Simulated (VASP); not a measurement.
# Rh (Cmcm) in VASP: further runs

The runs below take Rh through single point, with PBEsol.

Program: VASP 6.6.1. These are calculated values, not measurements. Logs are shortened: lines on timing, memory, paths and dates and some standing lists are left out, and cuts for length are marked.

## 1. The cell of the first run

Symmetry: Cmcm, No. 63, orthorhombic system. The conventional cell has a = 2.731 Å, b = 4.730 Å, c = 4.428 Å, α = 90.00°, β = 90.00°, γ = 90.00°. Rh (site symmetry m2m) has 12 Rh at 2.56 to 2.82 Å within 3.4 Å.

## 2. Single point, PBEsol (atom 1 (Rh) moved by (-0.300, +0.000) A along y and z)

Contents of INCAR:

```
PREC = Accurate
ENCUT = 520
EDIFF = 1E-6
ISMEAR = 0
SIGMA = 0.15
LREAL = F
LASPH = T
NELM = 80
ALGO = Fast
ISIF = 2
LWAVE = F
LCHARG = F
GGA = PS
NBANDS = 22
```

Contents of KPOINTS:

```
regular mesh
0
Gamma
  18 18 12
```

Contents of POSCAR:

```
Rh
1.0
    2.7309790422      0.0000000000      0.0000000000
   -1.3654895211      2.3650972278      0.0000000000
    0.0000000000      0.0000000000      4.4284890000
Rh
2
Direct
    0.6032443269      0.2064886538      0.7500000000
    0.3333333333      0.6666666667      0.2500000000
```

Potentials or basis: VASP PAW PBE potentials, release 64 (Rh_pv).

On the command line:

```bash
$ cat potpaw_PBE.64/Rh_pv/POTCAR > POTCAR
$ mpirun -np 1 vasp_std > vasp.out
```

OUTCAR:

```text
PREC = Accurate
   ENCUT = 520
   EDIFF = 1E-6
   ISMEAR = 0
   LREAL = F
   LASPH = T
   NELM = 80
   ISIF = 2
   GGA = PS

 ion  position               nearest neighbor table
   1  0.603  0.206  0.750-   2 2.56   2 2.56   2 2.82   2 2.82   2 2.82   2 2.82
   2  0.333  0.667  0.250-   1 2.56   1 2.56   1 2.82   1 2.82   1 2.82   1 2.82

  LATTYP: Found a hexagonal cell.
 ALAT       =     2.7309790422
 C/A-ratio  =     1.6215756077

  Lattice vectors:

 A1 = (   2.7309790422,   0.0000000000,   0.0000000000)
 A2 = (  -1.3654895211,   2.3650972278,   0.0000000000)
 A3 = (   0.0000000000,   0.0000000000,   4.4284890000)

Analysis of symmetry for initial positions (statically):
=====================================================================
 Subroutine PRICEL returns:
 Original cell was already a primitive cell.

 Routine SETGRP: Setting up the symmetry group for a
 hexagonal supercell.

 Subroutine GETGRP returns: Found  8 space group operations
 (whereof  2 operations were pure point group operations)
 out of a pool of 24 trial point group operations.

The static configuration has the point symmetry C_1h.
 The point group associated with its full space group is D_2h.

Analysis of symmetry for dynamics (positions and initial velocities):
=====================================================================
 Subroutine PRICEL returns:
 Original cell was already a primitive cell.

 Routine SETGRP: Setting up the symmetry group for a
 hexagonal supercell.

 Subroutine GETGRP returns: Found  8 space group operations
 (whereof  2 operations were pure point group operations)
 out of a pool of 24 trial point group operations.

The dynamic configuration has the point symmetry C_1h.
 The point group associated with its full space group is D_2h.

 Subroutine INISYM returns: Found  8 space group operations
 (whereof  2 operations are pure point group operations),
 and found     1 'primitive' translations

----------------------------------------------------------------------------------------

                                     Primitive cell

  volume of cell :      28.6037

  direct lattice vectors                    reciprocal lattice vectors
     2.730979042  0.000000000  0.000000000     0.366169049  0.211407799  0.000000000
    -1.365489521  2.365097228  0.000000000     0.000000000  0.422815599  0.000000000
     0.000000000  0.000000000  4.428489000     0.000000000  0.000000000  0.225810655

  length of vectors
     2.730979042  2.730979042  4.428489000     0.422815599  0.422815599  0.225810655

  position of ions in fractional coordinates (direct lattice)
     0.603244327  0.206488654  0.750000000
     0.333333333  0.666666667  0.250000000

  ion indices of the primitive-cell ions
   primitive index   ion index
                 1           1
                 2           2

----------------------------------------------------------------------------------------

 KPOINTS: regular mesh

Automatic generation of k-mesh.
 Grid dimensions read from file:
 generate k-points for:   18   18   12

 Generating k-lattice:

  Cartesian coordinates                     Fractional coordinates (reciprocal lattice)
     0.020342725  0.011744878  0.000000000     0.055555556  0.000000000  0.000000000
     0.000000000  0.023489755  0.000000000     0.000000000  0.055555556  0.000000000
     0.000000000  0.000000000  0.018817555     0.000000000  0.000000000  0.083333333

  Length of vectors
     0.023489755  0.023489755  0.018817555

  Shift w.r.t. Gamma in fractional coordinates (k-lattice)
     0.000000000  0.000000000  0.000000000

 Subroutine IBZKPT returns following result:
 ===========================================

 Found    637 irreducible k-points:

 Following reciprocal coordinates:
            Coordinates               Weight
  0.000000  0.000000  0.000000      1.000000
  0.055556  0.000000  0.000000      4.000000
  0.000000  0.055556  0.000000      2.000000
  0.111111  0.000000  0.000000      4.000000
  0.000000  0.111111  0.000000      2.000000
  0.166667  0.000000  0.000000      4.000000
[... 16 lines left out ...]
 -0.055556  0.166667  0.000000      4.000000
 -0.166667  0.111111  0.000000      4.000000
 [... further k-points ...]
   k-points           NKPTS =    637   k-points in BZ     NKDIM =    637   number of bands    NBANDS=     22
   number of dos      NEDOS =    301   number of ions     NIONS =      2
   total plane-waves  NPLWV =  14400
   dimension x,y,z NGX =    20 NGY =   20 NGZ =   36
   dimension x,y,z NGXF=    40 NGYF=   40 NGZF=   72
   ions per type =               2
   NGX,Y,Z   is equivalent  to a cutoff of  12.17, 12.17, 13.51 a.u.
   NGXF,Y,Z  is equivalent  to a cutoff of  24.35, 24.35, 27.03 a.u.
 SYSTEM =  unknown system
   PREC   = accura    normal or accurate (medium, high low for compatibility)
   ISTART =      0    job   : 0-new  1-cont  2-samecut
   ICHARG =      2    charge: 1-file 2-atom 10-const
   ISPIN  =      1    spin polarized calculation?
   LNONCOLLINEAR =      F non collinear calculations
   LSORBIT =      F    spin-orbit coupling
   LASPH  =      T    aspherical Exc in radial PAW
   ENCUT  =  520.0 eV  38.22 Ry    6.18 a.u.   5.08  5.08  8.23*2*pi/ulx,y,z
   NELM   =     80;   NELMIN=  2; NELMDL= -5     # of ELM steps
   EDIFF  = 0.1E-05   stopping-criterion for ELM
   LREAL  =      F    real-space projection
[... 7 lines left out ...]
   TEBEG  =    0.0;   TEEND  =   0.0 temperature during run
   PSTRESS=    0.0 pullay stress
   NELECT =      30.0000    total number of electrons
   NUPDOWN=      -1.0000    fix difference up-down
   EMIN   =  10.00;   EMAX   =-10.00  energy-range for DOS
   EFERMI =   0.00;   METHOD = LEGACY
   ISMEAR =     0;   SIGMA  =   0.15  broadening in eV -4-tet -1-fermi 0-gaus
   EFERMI_NEDOS =   21; number of points for ismear=-14 and -15
   IALGO  =     68    algorithm
   IMIX   =      4    mixing-type and parameters
     AMIX     =   0.40;   BMIX     =  1.00
     AMIX_MAG =   1.60;   BMIX_MAG =  1.00
  volume/ion in A,a.u.               =      14.30        96.51
  Fermi-wavevector in a.u.,A,eV,Ry     =   1.663314  3.143208 37.642066  2.766614
  Thomas-Fermi vector in A             =   2.750053
   LORBIT       =      0    0 simple, 1 ext, 2 COOP (PROOUT), +10 PAW based schemes
   GGA     = PS    functional components
   LHFCALC =     F    Hartree Fock is set to
   AEXX    =    0.0000 exact exchange contribution
   IVDW    =     0    specifies the selected vdW correction
   LEPSILON=     F    determine dielectric tensor
   LRPA    =     F    only Hartree local field effects (RPA)
 non-spin polarized calculation
 RMM-DIIS sequential band-by-band and
 Gauss-broadening in eV      SIGMA  =   0.15
  energy-cutoff  :      520.00
  volume of cell :       28.60
 maximum number of plane-waves:       785
   NGX = 11   NGY = 11   NGZ = 17

 number of electron      30.0000002 magnetization

 Free energy of the ion-electron system (eV)
  ---------------------------------------------------
  ext. energy  EPLUGINS =         0.00000000
  ---------------------------------------------------
  free energy    TOTEN  =       -15.97690357 eV

  energy without entropy =      -15.93099037  energy(sigma->0) =      -15.95394697

 E-fermi :  11.1211     XC(G=0): -13.9558

 val. band max:       11.1209909479   @ k =  -0.0556   0.5000   0.4167
 cond. band min:      11.1223013133   @ k =   0.2778   0.2222   0.3333
 fundamental gap:      0.0013103654
 Fermi energy:        11.1210926846

 k-point     1 :       0.0000    0.0000    0.0000
  band No.  band energies     occupation
      1     -35.9274      2.00000
      2     -35.3272      2.00000
      3     -35.2006      2.00000
      4     -35.1935      2.00000
      5     -35.1847      2.00000
      6     -35.1830      2.00000
[... 14 lines left out ...]
     21      29.1325      0.00000
     22      29.1663      0.00000

 k-point     2 :       0.0556    0.0000    0.0000
  band No.  band energies     occupation
      1     -35.9220      2.00000
      2     -35.3336      2.00000
      3     -35.2169      2.00000
      4     -35.1951      2.00000
      5     -35.1948      2.00000
      6     -35.1867      2.00000
[... 14 lines left out ...]
     21      29.1617      0.00000
     22      29.2731      0.00000

 k-point     3 :       0.0000    0.0556    0.0000
  band No.  band energies     occupation
      1     -35.9204      2.00000
      2     -35.3410      2.00000
      3     -35.2101      2.00000
      4     -35.2004      2.00000
      5     -35.1969      2.00000
      6     -35.1806      2.00000
[... 14 lines left out ...]
     21      29.3098      0.00000
     22      29.3127      0.00000

 k-point     4 :       0.1111    0.0000    0.0000
  band No.  band energies     occupation
      1     -35.9064      2.00000
      2     -35.3540      2.00000
      3     -35.2604      2.00000
      4     -35.2275      2.00000
      5     -35.1999      2.00000
      6     -35.1949      2.00000
[... 14 lines left out ...]
     21      29.0541      0.00000
     22      29.5440      0.00000

 k-point     5 :       0.0000    0.1111    0.0000
  band No.  band energies     occupation
      1     -35.8998      2.00000
      2     -35.3807      2.00000
      3     -35.2457      2.00000
      4     -35.2303      2.00000
      5     -35.2070      2.00000
      6     -35.1807      2.00000
[... 417 lines left out ...]
 k-point    22 :       0.1111    0.0556    0.0000
  band No.  band energies     occupation
      1     -35.8867      2.00000
      2     -35.3942      2.00000
      3     -35.3022      2.00000
      4     -35.2352      2.00000
      5     -35.2098      2.00000
      6     -35.2037      2.00000
[... 14 lines left out ...]
     21      28.7452      0.00000
     22      29.7412      0.00000

 k-point    23 :      -0.0556    0.1667    0.0000
  band No.  band energies     occupation
      1     -35.8815      2.00000
      2     -35.4115      2.00000
      3     -35.2941      2.00000
      4     -35.2393      2.00000
      5     -35.2152      2.00000
      6     -35.1908      2.00000
[... 14 lines left out ...]
     21      29.2831      0.00000
     22      29.8546      0.00000

 k-point    24 :      -0.1667    0.1111    0.0000
  band No.  band energies     occupation
      1     -35.8945      2.00000
      2     -35.3608      2.00000
      3     -35.2930      2.00000
      4     -35.2761      2.00000
      5     -35.2047      2.00000
      6     -35.2016      2.00000
[... 14 lines left out ...]
     21      28.5447      0.00000
     22      29.7570      0.00000

 [... further k-points ...]

------------------------ aborting loop because EDIFF is reached ----------------------------------------

  FORCE on cell =-STRESS in cart. coord.  units (eV):
  Direction    XX          YY          ZZ          XY          YZ          ZX
  --------------------------------------------------------------------------------------
  -------------------------------------------------------------------------------------
  Total       -2.6790218     -1.6072739     -1.4051491      0.0000000      0.0000000      0.0000000
  in kB     -150.0596370    -90.0279853    -78.7063985      0.0000000      0.0000000      0.0000000
  external PRESSURE =    -106.2646736 kB  Pullay stress =       0.0000000 kB

 VOLUME and BASIS-vectors are now :
 -----------------------------------------------------------------------------
  energy-cutoff  :      520.00
  volume of cell :       28.60
      direct lattice vectors                 reciprocal lattice vectors
     2.730979042  0.000000000  0.000000000     0.366169049  0.211407799  0.000000000
    -1.365489521  2.365097228  0.000000000     0.000000000  0.422815599  0.000000000
     0.000000000  0.000000000  4.428489000     0.000000000  0.000000000  0.225810655

 POSITION                                       TOTAL-FORCE (eV/Angst)
 -----------------------------------------------------------------------------------
      1.36549      0.48837      3.32137        -0.000000      1.091200     -0.000000
     -0.00000      1.57673      1.10712         0.000000     -1.091200      0.000000
 -----------------------------------------------------------------------------------
    total drift:                               -0.000001     -0.000007      0.000000

  FREE ENERGIE OF THE ION-ELECTRON SYSTEM (eV)
  ---------------------------------------------------
  free  energy   TOTEN  =       -15.9769035669 eV

  energy  without entropy=      -15.9309903675  energy(sigma->0) =      -15.95394697
```

It took 3.8 min on 1 thread of AMD EPYC 7R13 (Zen 3), shared host; peak memory 0.35 GiB.

Results:

```
Free energy            : -15.9769 eV
Pressure               : -10.6 GPa
Largest force          : 1.091 eV/Å
Band gap on the k mesh : zero (bands 15 and 16 overlap by 2.53 eV)
```

Forces on the atoms (eV/Å):
```
Rh   0.000  1.091  0.000
Rh   0.000 -1.091  0.000
```

Caveat: the cell differs from its parent crystal (atom 1 (Rh) moved by (-0.300, +0.000) A along y and z); the stress differs along the axes, from -15 to -8 GPa; the PAW data sets were made with another functional, which shifts forces and pressure a little.

## 3. Single point, PBEsol (atom 1 (Rh) moved by (+0.300, +0.000) A along y and z)

Contents of INCAR:

```
PREC     = Accurate       # precision mode
ENCUT    = 520            # plane-wave cutoff, eV
EDIFF    = 1E-6           # SCF threshold, eV
ISMEAR   = 0              # smearing method
SIGMA    = 0.15           # smearing width, eV
LREAL    = F              # projectors in reciprocal space
LASPH    = T              # aspherical terms in the spheres
NELM     = 100            # most SCF steps
ALGO     = Fast           # electronic algorithm
ISIF     = 2              # what is computed and relaxed
LWAVE    = F              # write WAVECAR
LCHARG   = F              # write CHGCAR
GGA      = PS             # functional
NBANDS   = 22             # bands
```

Contents of KPOINTS:

```
Automatic mesh
0
Gamma
  18 18 12
```

POSCAR, as its differences from that of step 2:

```diff
@@ -8,3 +8,3 @@
 Direct
-    0.6032443269      0.2064886538      0.7500000000
+    0.7300890064      0.4601780129      0.7500000000
     0.3333333333      0.6666666667      0.2500000000
```

Potentials or basis: VASP PAW PBE potentials, release 64 (Rh_pv).

On the command line:

```bash
$ cat potpaw_PBE.64/Rh_pv/POTCAR > POTCAR
$ mpirun -np 1 vasp_std > vasp.out
```

It took 3.8 min on 1 thread of AMD EPYC 7R13 (Zen 3), shared host; peak memory 0.35 GiB.

It converged, with:

| Item | Value |
| --- | --- |
| Free energy | -16.0073 eV |
| Pressure | -11.6 GPa |
| Largest force | 0.823 eV/Å |
| Band gap on the k mesh | zero (bands 15 and 16 overlap by 2.22 eV) |

Forces in eV/Å, atoms in the order of the input:
```
Rh   0.000 -0.823  0.000
Rh   0.000  0.823  0.000
```

Stress tensor (GPa, compression positive):
```
-11.79   0.00   0.00
  0.00 -14.31   0.00
  0.00   0.00  -8.79
```

Levels at points of the mesh, in eV from the Fermi level:
```tsv
k point	band 11	band 12	band 13	band 14	band 15	band 16	band 17	band 18	band 19	band 20
(0.00, 0.00, 0.00)	-2.54	-2.36	-2.17	-2.10	-0.85	-0.54	0.74	0.83	8.29	15.73
(0.50, 0.00, 0.00)	-2.61	-2.39	-2.30	0.23	0.44	0.80	3.37	4.54	10.70	11.38
(0.00, 0.50, 0.00)	-2.02	-1.47	-1.18	0.57	0.69	0.83	2.09	5.79	8.81	8.86
(0.00, 0.00, 0.50)	-2.85	-2.85	-2.74	-2.74	-0.65	-0.65	-0.25	-0.25	14.72	14.72
(0.50, 0.00, 0.50)	-1.27	-1.27	0.31	0.31	0.66	0.66	2.18	2.18	9.36	9.36
(0.00, 0.50, 0.50)	-1.60	-1.60	-1.09	-1.09	0.67	0.67	3.64	3.64	8.04	8.04
```

Caveat: the cell differs from its parent crystal (atom 1 (Rh) moved by (+0.300, +0.000) A along y and z); the stress differs along the axes, from -14 to -9 GPa; the PAW data sets were made with another functional, which shifts forces and pressure a little.

[end of part 1 of 2]
